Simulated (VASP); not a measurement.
# V (P-1) in VASP: further runs

Runs on V. Level: PBE. Tasks: single point.

All numbers are computed with VASP 6.6.1; they aren't measurements. Logs are shortened: lines on timing, memory, paths and dates and some standing lists are left out, and cuts for length are marked.

**1. The cell of the first run**

The typed cell holds 1 atom: a = 2.703 Å, b = 2.670 Å, c = 2.405 Å, α = 113.75°, β = 107.43°, γ = 104.79°.

**2. Single point, PBE, collinear spin, ferromagnetic start**

Input file INCAR:

```
ALGO = Normal
EDIFF = 1E-6
ENCUT = 520
GGA = PE
ISIF = 2
ISMEAR = -1
ISPIN = 2
LASPH = True
LCHARG = False
LMAXMIX = 4
LORBIT = 11
LREAL = False
LWAVE = False
MAGMOM = 3
NBANDS = 16
NELM = 150
NUPDOWN = 3.0
PREC = Accurate
SIGMA = 0.05
```

Input file KPOINTS:

```
k-points
0
Gamma
  9 10 11
```

Input file POSCAR:

```
V
1.0
   -1.3777151500      1.6411906100      1.6479345300
    1.5049757200     -1.4912590400      1.6252635300
    1.2725458600      1.3860897500     -1.4980029600
V
1
Direct
    0.0000000000      0.0000000000      0.0000000000
```

Potentials or basis: VASP PAW PBE potentials, release 64 (V_sv).

The run is started by

```sh
> cat potpaw_PBE.64/V_sv/POTCAR > POTCAR
> mpirun -np 1 vasp_std > vasp.out
```

OUTCAR:

```text
EDIFF = 1E-6
   ENCUT = 520
   GGA = PE
   ISIF = 2
   ISMEAR = -1
   ISPIN = 2
   LASPH = True
   LORBIT = 11
   LREAL = False
   NELM = 150
   NUPDOWN = 3.0
   PREC = Accurate

 ion  position               nearest neighbor table
   1  0.000  0.000  0.000-

  LATTYP: Found a triclinic cell.
 ALAT       =     3.2791005273
 B/A-ratio  =     1.2970000195
 C/A-ratio  =     0.8243726133
 COS(alpha) =     0.0090842405
 COS(beta)  =     0.6165063658
 COS(gamma) =     0.7042340772

  Lattice vectors:

 A1 = (  -0.1272605700,  -0.1499315700,  -3.2731980600)
 A2 = (  -0.2324298600,   2.8773487900,  -3.1232664900)
 A3 = (   1.3777151500,  -1.6411906100,  -1.6479345300)

Analysis of symmetry for initial positions (statically):
=====================================================================
 Subroutine PRICEL returns:
 Original cell was already a primitive cell.

 Routine SETGRP: Setting up the symmetry group for a
 triclinic supercell.

 Subroutine GETGRP returns: Found  2 space group operations
 (whereof  2 operations were pure point group operations)
 out of a pool of  2 trial point group operations.

The static configuration has the point symmetry S_2 .

Analysis of symmetry for dynamics (positions and initial velocities):
=====================================================================
 Subroutine PRICEL returns:
 Original cell was already a primitive cell.

 Routine SETGRP: Setting up the symmetry group for a
 triclinic supercell.

 Subroutine GETGRP returns: Found  2 space group operations
 (whereof  2 operations were pure point group operations)
 out of a pool of  2 trial point group operations.

The dynamic configuration has the point symmetry S_2 .

Analysis of structural, dynamic, and magnetic symmetry:
=====================================================================
 Subroutine PRICEL returns:
 Original cell was already a primitive cell.

 Routine SETGRP: Setting up the symmetry group for a
 triclinic supercell.

 Subroutine GETGRP returns: Found  2 space group operations
 (whereof  2 operations were pure point group operations)
 out of a pool of  2 trial point group operations.

The overall configuration has the point symmetry S_2 .

 Subroutine INISYM returns: Found  2 space group operations
 (whereof  2 operations are pure point group operations),
 and found     1 'primitive' translations

----------------------------------------------------------------------------------------

                                     Primitive cell

  volume of cell :      13.6852

  direct lattice vectors                    reciprocal lattice vectors
    -1.377715150  1.641190610  1.647934530    -0.001377445  0.315864549  0.291096722
     1.504975720 -1.491259040  1.625263530     0.346555517 -0.002429691  0.292148968
     1.272545860  1.386089750 -1.498002960     0.374481305  0.344842583 -0.030355479

  length of vectors
     2.703200671  2.670259722  2.405125907     0.429545821  0.453274364  0.509974616

  position of ions in fractional coordinates (direct lattice)
     0.000000000  0.000000000  0.000000000

  ion indices of the primitive-cell ions
   primitive index   ion index
                 1           1

----------------------------------------------------------------------------------------

 KPOINTS: k-points

Automatic generation of k-mesh.
 Grid dimensions read from file:
 generate k-points for:    9   10   11

 Generating k-lattice:

  Cartesian coordinates                     Fractional coordinates (reciprocal lattice)
    -0.000153049  0.035096061  0.032344080     0.111111111  0.000000000  0.000000000
     0.034655552 -0.000242969  0.029214897     0.000000000  0.100000000 -0.000000000
     0.034043755  0.031349326 -0.002759589    -0.000000000  0.000000000  0.090909091

  Length of vectors
     0.047727313  0.045327436  0.046361329

  Shift w.r.t. Gamma in fractional coordinates (k-lattice)
     0.000000000  0.000000000  0.000000000

 Subroutine IBZKPT returns following result:
 ===========================================

 Found    496 irreducible k-points:

 Following reciprocal coordinates:
            Coordinates               Weight
  0.000000  0.000000  0.000000      1.000000
  0.111111 -0.000000  0.000000      2.000000
  0.222222 -0.000000  0.000000      2.000000
  0.333333  0.000000  0.000000      2.000000
  0.444444 -0.000000  0.000000      2.000000
  0.000000  0.100000  0.000000      2.000000
[... 16 lines left out ...]
 -0.111111  0.200000  0.000000      2.000000
  0.000000  0.300000  0.000000      2.000000
 [... further k-points ...]
   k-points           NKPTS =    496   k-points in BZ     NKDIM =    496   number of bands    NBANDS=     16
   number of dos      NEDOS =    301   number of ions     NIONS =      1
   total plane-waves  NPLWV =   7200
   dimension x,y,z NGX =    20 NGY =   20 NGZ =   18
   dimension x,y,z NGXF=    40 NGYF=   40 NGZF=   36
   ions per type =               1
   NGX,Y,Z   is equivalent  to a cutoff of  12.30, 12.45, 12.44 a.u.
   NGXF,Y,Z  is equivalent  to a cutoff of  24.60, 24.90, 24.88 a.u.
 SYSTEM =  unknown system
   PREC   = accura    normal or accurate (medium, high low for compatibility)
   ISTART =      0    job   : 0-new  1-cont  2-samecut
   ICHARG =      2    charge: 1-file 2-atom 10-const
   ISPIN  =      2    spin polarized calculation?
   LNONCOLLINEAR =      F non collinear calculations
   LSORBIT =      F    spin-orbit coupling
   LASPH  =      T    aspherical Exc in radial PAW
   ENCUT  =  520.0 eV  38.22 Ry    6.18 a.u.   5.03  4.96  4.47*2*pi/ulx,y,z
   NELM   =    150;   NELMIN=  2; NELMDL= -5     # of ELM steps
   EDIFF  = 0.1E-05   stopping-criterion for ELM
   LREAL  =      F    real-space projection
   EDIFFG = 0.1E-04   stopping-criterion for IOM
   NSW    =      0    number of steps for IOM
   IBRION =     -1    ionic relax: 0-MD 1-quasi-New 2-CG
   NFREE  =      0    steps in history (QN), initial steepest desc. (CG)
   ISIF   =      2    stress and relaxation
   ISYM   =      2    0-nonsym 1-usesym 2-fastsym
   POTIM  = 0.5000    time-step for ionic-motion
   TEBEG  =    0.0;   TEEND  =   0.0 temperature during run
   PSTRESS=    0.0 pullay stress
   NELECT =      13.0000    total number of electrons
   NUPDOWN=       3.0000    fix difference up-down
   EMIN   =  10.00;   EMAX   =-10.00  energy-range for DOS
   EFERMI =   0.00;   METHOD = LEGACY
   ISMEAR =    -1;   SIGMA  =   0.05  broadening in eV -4-tet -1-fermi 0-gaus
   EFERMI_NEDOS =   21; number of points for ismear=-14 and -15
   IALGO  =     38    algorithm
   IMIX   =      4    mixing-type and parameters
     AMIX     =   0.40;   BMIX     =  1.00
     AMIX_MAG =   1.60;   BMIX_MAG =  1.00
  volume/ion in A,a.u.               =      13.69        92.35
  Fermi-wavevector in a.u.,A,eV,Ry     =   1.609306  3.041147 35.237248  2.589865
  Thomas-Fermi vector in A             =   2.705037
   LORBIT       =     11    0 simple, 1 ext, 2 COOP (PROOUT), +10 PAW based schemes
   GGA     = PE    functional components
   LHFCALC =     F    Hartree Fock is set to
   AEXX    =    0.0000 exact exchange contribution
   IVDW    =     0    specifies the selected vdW correction
   LEPSILON=     F    determine dielectric tensor
   LRPA    =     F    only Hartree local field effects (RPA)
 spin polarized calculation
  energy-cutoff  :      520.00
  volume of cell :       13.69
 maximum number of plane-waves:       378
   NGX =  9   NGY =  9   NGZ =  9

 number of electron      13.0000001 magnetization       3.0000000

 Free energy of the ion-electron system (eV)
  ---------------------------------------------------
  ext. energy  EPLUGINS =         0.00000000
  ---------------------------------------------------
  free energy    TOTEN  =        -7.13453965 eV

  energy without entropy =       -7.12299267  energy(sigma->0) =       -7.12876616

 E-fermi :   9.1878     XC(G=0): -12.6102

 val. band max:       11.5875618199   @ k =   0.1111   0.4000   0.3636
 cond. band min:       9.1947439813   @ k =  -0.2222   0.5000   0.4545
 fundamental gap:     -2.3928178386
 Fermi energy:        11.5933981103

 spin component 1

 k-point     1 :       0.0000    0.0000    0.0000
  band No.  band energies     occupation
      1     -54.3490      1.00000
      2     -27.7806      1.00000
      3     -27.7190      1.00000
      4     -27.5104      1.00000
      5       2.2283      1.00000
      6       8.2871      1.00000
[... 8 lines left out ...]
     15      36.1386      0.00000
     16      38.1144      0.00000
[... 419 lines left out ...]
 k-point    24 :       0.0000    0.3000    0.0000
  band No.  band energies     occupation
      1     -54.2464      1.00000
      2     -28.2637      1.00000
      3     -27.8688      1.00000
      4     -27.5576      1.00000
      5       4.8739      1.00000
      6       7.8685      1.00000
[... 8 lines left out ...]
     15      35.9526      0.00000
     16      37.5470      0.00000

 [... further k-points ...]

 spin component 2

 k-point     1 :       0.0000    0.0000    0.0000
  band No.  band energies     occupation
      1     -52.0326      1.00000
      2     -25.4898      1.00000
      3     -25.3689      1.00000
      4     -25.2538      1.00000
      5       4.0679      1.00000
      6      10.9124      0.00000
[... 8 lines left out ...]
     15      37.5220      0.00000
     16      39.7908      0.00000
[... 419 lines left out ...]
 k-point    24 :       0.0000    0.3000    0.0000
  band No.  band energies     occupation
      1     -51.9292      1.00000
      2     -25.9350      1.00000
      3     -25.5692      1.00000
      4     -25.2981      1.00000
      5       6.7929      1.00000
      6      10.4353      0.00000
[... 8 lines left out ...]
     15      37.7450      0.00000
     16      39.4618      0.00000

 [... further k-points ...]

------------------------ aborting loop because EDIFF is reached ----------------------------------------

  FORCE on cell =-STRESS in cart. coord.  units (eV):
  Direction    XX          YY          ZZ          XY          YZ          ZX
  --------------------------------------------------------------------------------------
  -------------------------------------------------------------------------------------
  Total        3.7216571      3.1575665      4.0761727      0.7641567     -1.4800639     -1.0647969
  in kB      435.7071503    369.6671406    477.2115094     89.4624425   -173.2761550   -124.6594287
  external PRESSURE =     427.5286001 kB  Pullay stress =       0.0000000 kB

 VOLUME and BASIS-vectors are now :
 -----------------------------------------------------------------------------
  energy-cutoff  :      520.00
  volume of cell :       13.69
      direct lattice vectors                 reciprocal lattice vectors
    -1.377715150  1.641190610  1.647934530    -0.001377445  0.315864549  0.291096722
     1.504975720 -1.491259040  1.625263530     0.346555517 -0.002429691  0.292148968
     1.272545860  1.386089750 -1.498002960     0.374481305  0.344842583 -0.030355479

 POSITION                                       TOTAL-FORCE (eV/Angst)
 -----------------------------------------------------------------------------------
      0.00000      0.00000      0.00000        -0.000000     -0.000000     -0.000000
 -----------------------------------------------------------------------------------
    total drift:                                0.000000     -0.000000      0.000000

  FREE ENERGIE OF THE ION-ELECTRON SYSTEM (eV)
  ---------------------------------------------------
  free  energy   TOTEN  =        -7.1345396502 eV

  energy  without entropy=       -7.1229926683  energy(sigma->0) =       -7.12876616

 total charge

# of ion       s       p       d       tot
------------------------------------------
    1        2.342   6.208   3.187  11.737

 magnetization (x)

# of ion       s       p       d       tot
------------------------------------------
    1        0.033   0.142   2.377   2.552
```

It took 63 s on 1 thread of AMD EPYC 9R45 (Zen 5), shared host; peak memory 0.22 GiB.

Results:

| Property | Result |
| --- | --- |
| Free energy | -7.1345 eV |
| Pressure | 42.8 GPa |
| Net moment | 3.00 μB per cell |
| Site moments | V +2.55 μB |
| Valence electrons inside the program's atomic spheres | V 11.74 |

Caveat: the stress differs along the axes, from 37 to 48 GPa; the total moment is fixed, so each spin has its own Fermi level and the state may be an excited one.

(Part 1 of 2 ends here.)
